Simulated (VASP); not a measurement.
SnO, 4 atoms in the cell. Symmetry: P4/nmm, No. 129, tetragonal system. The conventional cell has a = 3.805 Å, b = 3.805 Å, c = 4.751 Å, α = 90.00°, β = 90.00°, γ = 90.00°. Within 2.9 Å of Sn (site symmetry 4mm) lie 4 O at 2.22 Å. Within 2.9 Å of O (site symmetry -4m2) lie 4 Sn at 2.22 Å and 4 O at 2.69 Å. 

- Program: VASP 6.6.1
- Task: single point
- Functional: PBEsol
- Potentials or basis: VASP PAW PBE potentials, release 64 (Sn_d, O)
- Cutoff: 520 eV
- k mesh: 7 × 7 × 6
- Occupations: fermi-dirac, width 0.05 eV
- Spin: no spin polarisation
- Dipole correction: no
- Further INCAR settings: ALGO = Normal; EDIFF = 1e-06; NBANDS = 28

Potentials or basis: VASP PAW PBE potentials, release 64 (Sn_d, O).

The run is started by

```bash
$ cat potpaw_PBE.64/Sn_d/POTCAR potpaw_PBE.64/O/POTCAR > POTCAR
$ mpirun -np 1 vasp_std > vasp.out
```

Hardware: 1 thread of Intel(R) Xeon(R) 6975P-C (Granite Rapids), on a shared host.

Problem. Estimate the wall time of this run.

Solution. Wall time 32 s on 1 thread of Intel(R) Xeon(R) 6975P-C (Granite Rapids), with other jobs on the host, peak memory 0.21 GiB. Counts: scf iterations 14, k points 40.
